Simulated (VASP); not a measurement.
# TiAl3 (Pmm2) in VASP: a series of runs

The runs below take TiAl3 through single point, with r2SCAN.

All numbers are computed with VASP 6.6.1; they aren't measurements. Logs are shortened: lines on timing, memory, paths and dates and some standing lists are left out, and cuts for length are marked.

**1. The cell of the first run**

Symmetry: Pmm2, No. 25, orthorhombic system. Conventional cell: a = 2.840 Å, b = 4.681 Å, c = 4.901 Å, α = 90.00°, β = 90.00°, γ = 90.00°. Ti (site symmetry mm2) has 10 Al at 2.83 to 2.85 Å and 2 Ti at 2.84 Å within 3.7 Å. Within 3.7 Å of Al (site symmetry mm2) lie 4 Ti at 2.83 to 2.84 Å and 8 Al at 2.84 to 2.86 Å. Al (site symmetry mm2) has 8 Al at 2.81 to 2.86 Å and 4 Ti at 2.85 Å within 3.7 Å. Within 3.7 Å of Al (site symmetry mm2) lie 10 Al at 2.81 to 2.86 Å and 2 Ti at 2.85 Å.

**2. Single point, r2SCAN**

POSCAR reads:

```
TiAl3
1.0
    2.8396770000      0.0000000000      0.0000000000
    0.0000000000      4.6812640000      0.0000000000
    0.0000000000      0.0000000000      4.9007420000
Ti Al
1 3
Direct
    0.0000000000      0.5000000000      0.1659160000
    0.5000000000      0.5000000000      0.6672710000
    0.5000000000      0.0000000000      0.3309120000
    0.0000000000      0.0000000000      0.8359000000
```

INCAR.step1 reads:

```
SYSTEM = TiAl3
PREC = Accurate
ENCUT = 520
ISMEAR = 0
SIGMA = 0.02
LREAL = .False.
LASPH = .True.
NELM = 100
NBANDS = 18
GGA = PE
ALGO = Normal
EDIFF = 1E-4
LWAVE = .True.
LCHARG = .False.
```

INCAR.step2 reads:

```
SYSTEM = TiAl3
PREC = Accurate
ENCUT = 520
EDIFF = 1E-6
ISMEAR = 0
SIGMA = 0.02
LREAL = .False.
LASPH = .True.
NELM = 100
ALGO = Normal
ISIF = 2
LWAVE = .False.
LCHARG = .False.
METAGGA = R2SCAN
LMIXTAU = .True.
NBANDS = 18
ISTART = 1
```

KPOINTS reads:

```
regular mesh
0
Gamma
  14 10 10
  0 0 0
```

Potentials or basis: VASP PAW PBE potentials, release 64 (Ti_sv, Al).

Started as:

```
$ cat potpaw_PBE.64/Ti_sv/POTCAR potpaw_PBE.64/Al/POTCAR > POTCAR
$ cp INCAR.step1 INCAR
$ mpirun -np 1 vasp_std > vasp.out
$ cp INCAR.step2 INCAR
$ mpirun -np 1 vasp_std > vasp.out
```

OUTCAR:

```text
SYSTEM = TiAl3
   PREC = Accurate
   ENCUT = 520
   EDIFF = 1E-6
   ISMEAR = 0
   LREAL = .False.
   LASPH = .True.
   NELM = 100
   ISIF = 2
   METAGGA = R2SCAN
   ISTART = 1

 ion  position               nearest neighbor table
   1  0.000  0.500  0.166-   2 2.83   2 2.83   2 2.84   2 2.84   4 2.85   4 2.85   3 2.85   3 2.85
                             3 2.85   3 2.85
   2  0.500  0.500  0.667-   1 2.83   1 2.83   1 2.84   1 2.84   4 2.86   4 2.86   4 2.86   4 2.86
                             3 2.86   3 2.86
   3  0.500  0.000  0.331-   4 2.81   4 2.81   4 2.85   4 2.85   1 2.85   1 2.85   1 2.85   1 2.85
                             2 2.86   2 2.86
   4  0.000  0.000  0.836-   3 2.81   3 2.81   1 2.85   1 2.85   3 2.85   3 2.85   2 2.86   2 2.86
                             2 2.86   2 2.86

  LATTYP: Found a simple orthorhombic cell.
 ALAT       =     2.8396770000
 B/A-ratio  =     1.6485198845
 C/A-ratio  =     1.7258096607

  Lattice vectors:

 A1 = (   2.8396770000,   0.0000000000,   0.0000000000)
 A2 = (   0.0000000000,   4.6812640000,   0.0000000000)
 A3 = (   0.0000000000,   0.0000000000,   4.9007420000)

Analysis of symmetry for initial positions (statically):
=====================================================================
 Subroutine PRICEL returns:
 Original cell was already a primitive cell.

 Routine SETGRP: Setting up the symmetry group for a
 simple orthorhombic supercell.

 Subroutine GETGRP returns: Found  4 space group operations
 (whereof  4 operations were pure point group operations)
 out of a pool of  8 trial point group operations.

The static configuration has the point symmetry C_2v.

Analysis of symmetry for dynamics (positions and initial velocities):
=====================================================================
 Subroutine PRICEL returns:
 Original cell was already a primitive cell.

 Routine SETGRP: Setting up the symmetry group for a
 simple orthorhombic supercell.

 Subroutine GETGRP returns: Found  4 space group operations
 (whereof  4 operations were pure point group operations)
 out of a pool of  8 trial point group operations.

The dynamic configuration has the point symmetry C_2v.

 Subroutine INISYM returns: Found  4 space group operations
 (whereof  4 operations are pure point group operations),
 and found     1 'primitive' translations

----------------------------------------------------------------------------------------

                                     Primitive cell

  volume of cell :      65.1469

  direct lattice vectors                    reciprocal lattice vectors
     2.839677000  0.000000000  0.000000000     0.352152727  0.000000000  0.000000000
     0.000000000  4.681264000  0.000000000     0.000000000  0.213617519  0.000000000
     0.000000000  0.000000000  4.900742000     0.000000000  0.000000000  0.204050734

  length of vectors
     2.839677000  4.681264000  4.900742000     0.352152727  0.213617519  0.204050734

  position of ions in fractional coordinates (direct lattice)
     0.000000000  0.500000000  0.165916000
     0.500000000  0.500000000  0.667271000
     0.500000000  0.000000000  0.330912000
     0.000000000  0.000000000  0.835900000

  ion indices of the primitive-cell ions
   primitive index   ion index
                 1           1
                 2           2
                 3           3
                 4           4

----------------------------------------------------------------------------------------

 KPOINTS: regular mesh

Automatic generation of k-mesh.
 Grid dimensions read from file:
 generate k-points for:   14   10   10

 Generating k-lattice:

  Cartesian coordinates                     Fractional coordinates (reciprocal lattice)
     0.025153766  0.000000000  0.000000000     0.071428571  0.000000000  0.000000000
     0.000000000  0.021361752  0.000000000     0.000000000  0.100000000  0.000000000
     0.000000000  0.000000000  0.020405073     0.000000000  0.000000000  0.100000000

  Length of vectors
     0.025153766  0.021361752  0.020405073

  Shift w.r.t. Gamma in fractional coordinates (k-lattice)
     0.000000000  0.000000000  0.000000000

 Subroutine IBZKPT returns following result:
 ===========================================

 Found    288 irreducible k-points:

 Following reciprocal coordinates:
            Coordinates               Weight
  0.000000  0.000000  0.000000      1.000000
  0.071429  0.000000  0.000000      2.000000
  0.142857  0.000000  0.000000      2.000000
  0.214286  0.000000  0.000000      2.000000
  0.285714  0.000000  0.000000      2.000000
  0.357143  0.000000  0.000000      2.000000
[... 16 lines left out ...]
  0.428571  0.200000  0.000000      4.000000
  0.500000  0.200000  0.000000      2.000000
 [... further k-points ...]
   k-points           NKPTS =    288   k-points in BZ     NKDIM =    288   number of bands    NBANDS=     18
   number of dos      NEDOS =    301   number of ions     NIONS =      4
   total plane-waves  NPLWV =  31104
   dimension x,y,z NGX =    24 NGY =   36 NGZ =   36
   dimension x,y,z NGXF=    48 NGYF=   72 NGZF=   72
   ions per type =               1   3
   NGX,Y,Z   is equivalent  to a cutoff of  14.05, 12.78, 12.21 a.u.
   NGXF,Y,Z  is equivalent  to a cutoff of  28.10, 25.57, 24.42 a.u.
 SYSTEM =  TiAl3
   PREC   = accura    normal or accurate (medium, high low for compatibility)
   ISTART =      1    job   : 0-new  1-cont  2-samecut
   ICHARG =      0    charge: 1-file 2-atom 10-const
   ISPIN  =      1    spin polarized calculation?
   LNONCOLLINEAR =      F non collinear calculations
   LSORBIT =      F    spin-orbit coupling
   LASPH  =      T    aspherical Exc in radial PAW
   ENCUT  =  520.0 eV  38.22 Ry    6.18 a.u.   5.28  8.70  9.11*2*pi/ulx,y,z
   NELM   =    100;   NELMIN=  2; NELMDL=  0     # of ELM steps
   EDIFF  = 0.1E-05   stopping-criterion for ELM
   LREAL  =      F    real-space projection
   EDIFFG = 0.1E-04   stopping-criterion for IOM
   NSW    =      0    number of steps for IOM
   IBRION =     -1    ionic relax: 0-MD 1-quasi-New 2-CG
   NFREE  =      0    steps in history (QN), initial steepest desc. (CG)
   ISIF   =      2    stress and relaxation
   ISYM   =      2    0-nonsym 1-usesym 2-fastsym
   POTIM  = 0.5000    time-step for ionic-motion
   TEBEG  =    0.0;   TEEND  =   0.0 temperature during run
   PSTRESS=    0.0 pullay stress
   NELECT =      21.0000    total number of electrons
   NUPDOWN=      -1.0000    fix difference up-down
   EMIN   =  10.00;   EMAX   =-10.00  energy-range for DOS
   EFERMI =   0.00;   METHOD = LEGACY
   ISMEAR =     0;   SIGMA  =   0.02  broadening in eV -4-tet -1-fermi 0-gaus
   EFERMI_NEDOS =   21; number of points for ismear=-14 and -15
   IALGO  =     38    algorithm
   IMIX   =      4    mixing-type and parameters
     AMIX     =   0.40;   BMIX     =  1.00
     AMIX_MAG =   1.60;   BMIX_MAG =  1.00
  volume/ion in A,a.u.               =      16.29       109.91
  Fermi-wavevector in a.u.,A,eV,Ry     =   1.122492  2.121202 17.143184  1.259988
  Thomas-Fermi vector in A             =   2.259152
   LORBIT       =      0    0 simple, 1 ext, 2 COOP (PROOUT), +10 PAW based schemes
   METAGGA = R2SCAN    functional components
   LHFCALC =     F    Hartree Fock is set to
   AEXX    =    0.0000 exact exchange contribution
   IVDW    =     0    specifies the selected vdW correction
   LEPSILON=     F    determine dielectric tensor
   LRPA    =     F    only Hartree local field effects (RPA)
 non-spin polarized calculation
 Gauss-broadening in eV      SIGMA  =   0.02
  energy-cutoff  :      520.00
  volume of cell :       65.15
 maximum number of plane-waves:      1776
 NGX is ok and might be reduce to    24

 number of electron      21.0000004 magnetization

 Free energy of the ion-electron system (eV)
  ---------------------------------------------------
  ext. energy  EPLUGINS =         0.00000000
  ---------------------------------------------------
  free energy    TOTEN  =       -34.19759598 eV

  energy without entropy =      -34.19720578  energy(sigma->0) =      -34.19740088

 E-fermi :   8.0700     XC(G=0): -11.3935

 val. band max:        8.0671143289   @ k =   0.5000   0.0000   0.4000
 cond. band min:       8.0704393199   @ k =   0.0000   0.5000   0.5000
 fundamental gap:      0.0033249910
 Fermi energy:         8.0699872809

 k-point     1 :       0.0000    0.0000    0.0000
  band No.  band energies     occupation
      1     -50.8185      2.00000
      2     -26.1121      2.00000
      3     -26.1010      2.00000
      4     -25.7120      2.00000
      5      -2.6944      2.00000
      6       2.7243      2.00000
[... 10 lines left out ...]
     17      14.3156      0.00000
     18      14.8671      0.00000

 k-point     2 :       0.0714    0.0000    0.0000
  band No.  band energies     occupation
      1     -50.8157      2.00000
      2     -26.1094      2.00000
      3     -26.0983      2.00000
      4     -25.7356      2.00000
      5      -2.5932      2.00000
      6       2.8149      2.00000
[... 10 lines left out ...]
     17      13.9206      0.00000
     18      14.3184      0.00000

 k-point     3 :       0.1429    0.0000    0.0000
  band No.  band energies     occupation
      1     -50.8079      2.00000
      2     -26.1017      2.00000
      3     -26.0905      2.00000
      4     -25.8014      2.00000
      5      -2.2908      2.00000
      6       3.0846      2.00000
[... 10 lines left out ...]
     17      12.6119      0.00000
     18      14.3207      0.00000

 k-point     4 :       0.2143    0.0000    0.0000
  band No.  band energies     occupation
      1     -50.7965      2.00000
      2     -26.0907      2.00000
      3     -26.0792      2.00000
      4     -25.8955      2.00000
      5      -1.7906      2.00000
      6       3.5271      2.00000
[... 375 lines left out ...]
      4     -26.0552      2.00000
      5       0.0362      2.00000
      6       3.8818      2.00000
[... 10 lines left out ...]
     17      12.1738      0.00000
     18      12.7436      0.00000

 k-point    23 :       0.4286    0.2000    0.0000
  band No.  band energies     occupation
      1     -50.7645      2.00000
      2     -26.1539      2.00000
      3     -26.0604      2.00000
      4     -26.0474      2.00000
      5       1.0802      2.00000
      6       3.6245      2.00000
[... 10 lines left out ...]
     17      12.2176      0.00000
     18      12.3570      0.00000

 k-point    24 :       0.5000    0.2000    0.0000
  band No.  band energies     occupation
      1     -50.7617      2.00000
      2     -26.1764      2.00000
      3     -26.0576      2.00000
      4     -26.0446      2.00000
      5       2.2089      2.00000
      6       2.3703      2.00000
[... 10 lines left out ...]
     17      12.2134      0.00000
     18      12.6854      0.00000

 [... further k-points ...]

------------------------ aborting loop because EDIFF is reached ----------------------------------------

  FORCE on cell =-STRESS in cart. coord.  units (eV):
  Direction    XX          YY          ZZ          XY          YZ          ZX
  --------------------------------------------------------------------------------------
  -------------------------------------------------------------------------------------
  Total       -1.5942184     -0.6498088     -0.5311882      0.0000000      0.0000000      0.0000000
  in kB      -39.2070776    -15.9809367    -13.0636668      0.0000000      0.0000000      0.0000000
  external PRESSURE =     -22.7505604 kB  Pullay stress =       0.0000000 kB

 VOLUME and BASIS-vectors are now :
 -----------------------------------------------------------------------------
  energy-cutoff  :      520.00
  volume of cell :       65.15
      direct lattice vectors                 reciprocal lattice vectors
     2.839677000  0.000000000  0.000000000     0.352152727  0.000000000  0.000000000
     0.000000000  4.681264000  0.000000000     0.000000000  0.213617519  0.000000000
     0.000000000  0.000000000  4.900742000     0.000000000  0.000000000  0.204050734

 POSITION                                       TOTAL-FORCE (eV/Angst)
 -----------------------------------------------------------------------------------
      0.00000      2.34063      0.81311         0.000000      0.000000     -0.017189
      1.41984      2.34063      3.27012         0.000000      0.000000     -0.019279
      1.41984      0.00000      1.62171         0.000000      0.000000      0.043266
      0.00000      0.00000      4.09653         0.000000      0.000000     -0.006797
 -----------------------------------------------------------------------------------
    total drift:                               -0.000000      0.000000     -0.001261

  FREE ENERGIE OF THE ION-ELECTRON SYSTEM (eV)
  ---------------------------------------------------
  free  energy   TOTEN  =       -34.1975959840 eV

  energy  without entropy=      -34.1972057755  energy(sigma->0) =      -34.19740088
```

It took 8.4 min on 1 thread of Intel Xeon 6975P-C (Granite Rapids), shared host; peak memory 0.42 GiB.

What came out:

- Free energy: -34.1976 eV
- Pressure: -2.3 GPa
- Largest force: 0.043 eV/Å
- Band gap on the k mesh: zero (an odd number of electrons rules out a gap without spin polarisation)

Forces on the atoms (eV/Å):
```
Ti   0.000  0.000 -0.017
Al   0.000  0.000 -0.019
Al   0.000  0.000  0.043
Al   0.000  0.000 -0.007
```

Caveat: the PAW data sets were made with another functional, which shifts forces and pressure a little.

(Continued in part 2 of 2.)
